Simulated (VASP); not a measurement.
# CoW3 (P4/mmm) in VASP: a series of runs

The runs below take CoW3 through single point, with PBEsol.

All numbers are computed with VASP 6.6.1; they aren't measurements. Logs are shortened: lines on timing, memory, paths and dates and some standing lists are left out, and cuts for length are marked.

**1. The cell of the first run**

The structure is tetragonal, space group P4/mmm (No. 123). The conventional cell has a = 3.955 Å, b = 3.955 Å, c = 3.665 Å, α = 90.00°, β = 90.00°, γ = 90.00°. Co (site symmetry 4/mmm) has 12 W at 2.70 to 2.80 Å and 2 Co at 3.67 Å within 3.7 Å. Within 3.7 Å of W (site symmetry mmm) lie 4 Co at 2.70 Å and 10 W at 2.70 to 3.67 Å. W (site symmetry 4/mmm) has 10 W at 2.70 to 3.67 Å and 4 Co at 2.80 Å within 3.7 Å.

**2. Single point, PBEsol (strain +0.025 along x and y, -0.050 along z)**

INCAR

```
ALGO = Fast
EDIFF = 1E-6
ENCUT = 520
GGA = PS
ISIF = 2
ISMEAR = 0
LASPH = True
LCHARG = False
LREAL = False
LWAVE = False
NBANDS = 34
NELM = 80
PREC = Accurate
SIGMA = 0.15
```

KPOINTS

```
k-points
0
Gamma
  12 12 12
```

POSCAR

```
CoW3
1.0
    3.9547011012      0.0000000000      0.0000000000
    0.0000000000      3.9547011012      0.0000000000
    0.0000000000      0.0000000000      3.6653327280
Co W
1 3
Direct
    0.0000000000      0.0000000000      0.0000000000
    0.0000000000      0.5000000000      0.5000000000
    0.5000000000      0.0000000000      0.5000000000
    0.5000000000      0.5000000000      0.0000000000
```

Potentials or basis: VASP PAW PBE potentials, release 64 (Co, W_sv).

The run is started by

```bash
cat potpaw_PBE.64/Co/POTCAR potpaw_PBE.64/W_sv/POTCAR > POTCAR
mpirun -np 1 vasp_std > vasp.out
```

OUTCAR:

```text
EDIFF = 1E-6
   ENCUT = 520
   GGA = PS
   ISIF = 2
   ISMEAR = 0
   LASPH = True
   LREAL = False
   NELM = 80
   PREC = Accurate

 ion  position               nearest neighbor table
   1  0.000  0.000  0.000-   2 2.70   3 2.70   2 2.70   3 2.70   2 2.70   2 2.70   3 2.70   3 2.70
                             4 2.80   4 2.80   4 2.80   4 2.80
   2  0.000  0.500  0.500-   1 2.70   4 2.70   1 2.70   4 2.70   1 2.70   1 2.70   4 2.70   4 2.70
                             3 2.80   3 2.80   3 2.80   3 2.80
   3  0.500  0.000  0.500-   1 2.70   4 2.70   1 2.70   4 2.70   4 2.70   4 2.70   1 2.70   1 2.70
                             2 2.80   2 2.80   2 2.80   2 2.80
   4  0.500  0.500  0.000-   2 2.70   3 2.70   2 2.70   3 2.70   3 2.70   3 2.70   2 2.70   2 2.70
                             1 2.80   1 2.80   1 2.80   1 2.80

  LATTYP: Found a simple tetragonal cell.
 ALAT       =     3.9547011012
 C/A-ratio  =     0.9268292683

  Lattice vectors:

 A1 = (   3.9547011012,   0.0000000000,   0.0000000000)
 A2 = (   0.0000000000,   3.9547011012,   0.0000000000)
 A3 = (   0.0000000000,   0.0000000000,   3.6653327280)

Analysis of symmetry for initial positions (statically):
=====================================================================
 Subroutine PRICEL returns:
 Original cell was already a primitive cell.

 Routine SETGRP: Setting up the symmetry group for a
 simple tetragonal supercell.

 Subroutine GETGRP returns: Found 16 space group operations
 (whereof 16 operations were pure point group operations)
 out of a pool of 16 trial point group operations.

The static configuration has the point symmetry D_4h.

Analysis of symmetry for dynamics (positions and initial velocities):
=====================================================================
 Subroutine PRICEL returns:
 Original cell was already a primitive cell.

 Routine SETGRP: Setting up the symmetry group for a
 simple tetragonal supercell.

 Subroutine GETGRP returns: Found 16 space group operations
 (whereof 16 operations were pure point group operations)
 out of a pool of 16 trial point group operations.

The dynamic configuration has the point symmetry D_4h.

 Subroutine INISYM returns: Found 16 space group operations
 (whereof 16 operations are pure point group operations),
 and found     1 'primitive' translations

----------------------------------------------------------------------------------------

                                     Primitive cell

[... 96 lines left out ...]
   EDIFFG = 0.1E-04   stopping-criterion for IOM
   NSW    =      0    number of steps for IOM
   IBRION =     -1    ionic relax: 0-MD 1-quasi-New 2-CG
   NFREE  =      0    steps in history (QN), initial steepest desc. (CG)
   ISIF   =      2    stress and relaxation
   ISYM   =      2    0-nonsym 1-usesym 2-fastsym
   POTIM  = 0.5000    time-step for ionic-motion
   TEBEG  =    0.0;   TEEND  =   0.0 temperature during run
   PSTRESS=    0.0 pullay stress
   NELECT =      51.0000    total number of electrons
   NUPDOWN=      -1.0000    fix difference up-down
   EMIN   =  10.00;   EMAX   =-10.00  energy-range for DOS
   EFERMI =   0.00;   METHOD = LEGACY
   ISMEAR =     0;   SIGMA  =   0.15  broadening in eV -4-tet -1-fermi 0-gaus
   EFERMI_NEDOS =   21; number of points for ismear=-14 and -15
   IALGO  =     68    algorithm
   IMIX   =      4    mixing-type and parameters
     AMIX     =   0.40;   BMIX     =  1.00
     AMIX_MAG =   1.60;   BMIX_MAG =  1.00
  volume/ion in A,a.u.               =      14.33        96.71
  Fermi-wavevector in a.u.,A,eV,Ry     =   1.574531  2.975433 33.730869  2.479149
  Thomas-Fermi vector in A             =   2.675652
   LORBIT       =      0    0 simple, 1 ext, 2 COOP (PROOUT), +10 PAW based schemes
   GGA     = PS    functional components
   LHFCALC =     F    Hartree Fock is set to
   AEXX    =    0.0000 exact exchange contribution
   IVDW    =     0    specifies the selected vdW correction
   LEPSILON=     F    determine dielectric tensor
   LRPA    =     F    only Hartree local field effects (RPA)
 non-spin polarized calculation
 RMM-DIIS sequential band-by-band and
 Gauss-broadening in eV      SIGMA  =   0.15
  energy-cutoff  :      520.00
  volume of cell :       57.32
 maximum number of plane-waves:      1570
 NGX is ok and might be reduce to    30
   NGX = 15   NGY = 15   NGZ = 13

 number of electron      50.9999996 magnetization

 Free energy of the ion-electron system (eV)
  ---------------------------------------------------
  ext. energy  EPLUGINS =         0.00000000
  ---------------------------------------------------
  free energy    TOTEN  =       -48.14328578 eV

  energy without entropy =      -48.08939387  energy(sigma->0) =      -48.11633982

 E-fermi :  10.8834     XC(G=0): -13.8224

 val. band max:       10.8832442536   @ k =   0.3333   0.1667   0.4167
 cond. band min:      10.8842138806   @ k =   0.5000   0.3333   0.4167
 fundamental gap:      0.0009696270
 Fermi energy:        10.8834170178

 k-point     1 :       0.0000    0.0000    0.0000
  band No.  band energies     occupation
      1     -62.7713      2.00000
      2     -62.6308      2.00000
      3     -62.5026      2.00000
      4     -27.5361      2.00000
      5     -27.5361      2.00000
      6     -27.4964      2.00000
[... 877 lines left out ...]
     33      14.4164      0.00000
     34      15.0298      0.00000

 [... further k-points ...]

------------------------ aborting loop because EDIFF is reached ----------------------------------------

  FORCE on cell =-STRESS in cart. coord.  units (eV):
  Direction    XX          YY          ZZ          XY          YZ          ZX
  --------------------------------------------------------------------------------------
  -------------------------------------------------------------------------------------
  Total        0.4994834      0.4994834      0.6267050      0.0000000     -0.0000000      0.0000000
  in kB       13.9601764     13.9601764     17.5159221      0.0000000     -0.0000000      0.0000000
  external PRESSURE =      15.1454250 kB  Pullay stress =       0.0000000 kB

 VOLUME and BASIS-vectors are now :
 -----------------------------------------------------------------------------
  energy-cutoff  :      520.00
  volume of cell :       57.32
      direct lattice vectors                 reciprocal lattice vectors
     3.954701101  0.000000000  0.000000000     0.252863611  0.000000000  0.000000000
     0.000000000  3.954701101  0.000000000     0.000000000  0.252863611  0.000000000
     0.000000000  0.000000000  3.665332728     0.000000000  0.000000000  0.272826527

 POSITION                                       TOTAL-FORCE (eV/Angst)
 -----------------------------------------------------------------------------------
      0.00000      0.00000      0.00000         0.000000      0.000000      0.000000
      0.00000      1.97735      1.83267         0.000000      0.000000      0.000000
      1.97735      0.00000      1.83267         0.000000      0.000000      0.000000
      1.97735      1.97735      0.00000         0.000000      0.000000      0.000000
 -----------------------------------------------------------------------------------
    total drift:                                0.000000      0.000000     -0.000000

  FREE ENERGIE OF THE ION-ELECTRON SYSTEM (eV)
  ---------------------------------------------------
  free  energy   TOTEN  =       -48.1432857799 eV

  energy  without entropy=      -48.0893938685  energy(sigma->0) =      -48.11633982
```

Run time: 3.7 min. Hardware: 1 thread of Intel Xeon 6975P-C (Granite Rapids), shared host; peak memory 0.4 GiB.

What came out:

* Free energy: -48.1433 eV
* Pressure: 1.5 GPa
* Band gap on the k mesh: zero (an odd number of electrons rules out a gap without spin polarisation)

Caveat: the cell differs from its parent crystal (strain +0.025 along x and y, -0.050 along z); the PAW data sets were made with another functional, which shifts forces and pressure a little; spin-orbit coupling is left out, which moves the levels of the heavy elements; the run has no spin polarisation. Spin polarisation is off, so any magnetic state and its effect on volume and gap are missing.

**3. Single point, PBEsol (strain +0.050 along x and y, -0.050 along z)**

INCAR

```
SYSTEM = CoW3
PREC = Accurate
ENCUT = 520
EDIFF = 1E-7
ISMEAR = 0
SIGMA = 0.15
LREAL = .FALSE.
LASPH = .TRUE.
NELM = 60
ALGO = Fast
ISIF = 2
LWAVE = .FALSE.
LCHARG = .FALSE.
GGA = PS
NBANDS = 34
```

KPOINTS

```
regular mesh
0
G
  12 12 12
  0 0 0
```

POSCAR: that of step 2 with these lines changed.

```diff
@@ -2,4 +2,4 @@
 1.0
-    3.9547011012      0.0000000000      0.0000000000
-    0.0000000000      3.9547011012      0.0000000000
+    4.0511572256      0.0000000000      0.0000000000
+    0.0000000000      4.0511572256      0.0000000000
     0.0000000000      0.0000000000      3.6653327280
```

Potentials or basis: VASP PAW PBE potentials, release 64 (Co, W_sv).

The run is started by

```bash
cat potpaw_PBE.64/Co/POTCAR potpaw_PBE.64/W_sv/POTCAR > POTCAR
mpirun -np 1 vasp_std > vasp.out
```

OUTCAR:

```text
SYSTEM = CoW3
   PREC = Accurate
   ENCUT = 520
   EDIFF = 1E-7
   ISMEAR = 0
   LREAL = .FALSE.
   LASPH = .TRUE.
   NELM = 60
   ISIF = 2
   GGA = PS

 ion  position               nearest neighbor table
   1  0.000  0.000  0.000-   2 2.73   3 2.73   2 2.73   3 2.73   2 2.73   2 2.73   3 2.73   3 2.73
                             4 2.86   4 2.86   4 2.86   4 2.86
   2  0.000  0.500  0.500-   1 2.73   4 2.73   1 2.73   4 2.73   1 2.73   1 2.73   4 2.73   4 2.73
                             3 2.86   3 2.86   3 2.86   3 2.86
   3  0.500  0.000  0.500-   1 2.73   4 2.73   1 2.73   4 2.73   4 2.73   4 2.73   1 2.73   1 2.73
                             2 2.86   2 2.86   2 2.86   2 2.86
   4  0.500  0.500  0.000-   2 2.73   3 2.73   2 2.73   3 2.73   3 2.73   3 2.73   2 2.73   2 2.73
[... 1093 lines left out ...]
  -------------------------------------------------------------------------------------
  Total       -4.2495652     -4.2495652     -4.7064568      0.0000000      0.0000000      0.0000000
  in kB     -113.1835945   -113.1835945   -125.3525157      0.0000000      0.0000000      0.0000000
  external PRESSURE =    -117.2399016 kB  Pullay stress =       0.0000000 kB

 VOLUME and BASIS-vectors are now :
 -----------------------------------------------------------------------------
  energy-cutoff  :      520.00
  volume of cell :       60.15
      direct lattice vectors                 reciprocal lattice vectors
     4.051157226  0.000000000  0.000000000     0.246843049  0.000000000  0.000000000
     0.000000000  4.051157226  0.000000000     0.000000000  0.246843049  0.000000000
     0.000000000  0.000000000  3.665332728     0.000000000  0.000000000  0.272826527

 POSITION                                       TOTAL-FORCE (eV/Angst)
 -----------------------------------------------------------------------------------
      0.00000      0.00000      0.00000         0.000000      0.000000      0.000000
      0.00000      2.02558      1.83267         0.000000      0.000000      0.000000
      2.02558      0.00000      1.83267         0.000000      0.000000      0.000000
      2.02558      2.02558      0.00000         0.000000      0.000000      0.000000
 -----------------------------------------------------------------------------------
    total drift:                                0.000000      0.000000     -0.000000

  FREE ENERGIE OF THE ION-ELECTRON SYSTEM (eV)
  ---------------------------------------------------
  free  energy   TOTEN  =       -48.0509181592 eV

  energy  without entropy=      -47.9918989518  energy(sigma->0) =      -48.02140856
```

Run time: 3.9 min. Hardware: 1 thread of Intel Xeon 6975P-C (Granite Rapids), shared host; peak memory 0.42 GiB.

Results:

* Free energy: -48.0509 eV
* Pressure: -11.7 GPa
* Band gap on the k mesh: zero (an odd number of electrons rules out a gap without spin polarisation)

Levels at points of the mesh, in eV from the Fermi level:
```tsv
k point	band 22	band 23	band 24	band 25	band 26	band 27	band 28	band 29
(0.00, 0.00, 0.00)	-0.57	-0.01	0.53	2.27	2.27	2.69	2.81	2.81
(0.50, 0.00, 0.00)	-1.71	-1.18	-0.46	0.28	0.30	0.30	0.91	1.53
(0.50, 0.50, 0.00)	-1.69	-1.69	-1.62	-1.01	0.44	0.44	0.62	0.62
(0.00, 0.00, 0.50)	-1.97	-0.77	-0.10	-0.10	0.66	0.95	1.21	1.21
(0.50, 0.00, 0.50)	-2.00	-1.98	-1.76	-0.86	0.49	0.56	1.24	1.27
(0.50, 0.50, 0.50)	-0.74	-0.19	-0.19	0.35	0.44	0.44	1.03	2.02
```

Caveat: the cell differs from its parent crystal (strain +0.050 along x and y, -0.050 along z); the cell stands under tension; the PAW data sets were made with another functional, which shifts forces and pressure a little; spin-orbit coupling is left out, which moves the levels of the heavy elements; the run has no spin polarisation.

(Continued in part 2 of 2.)
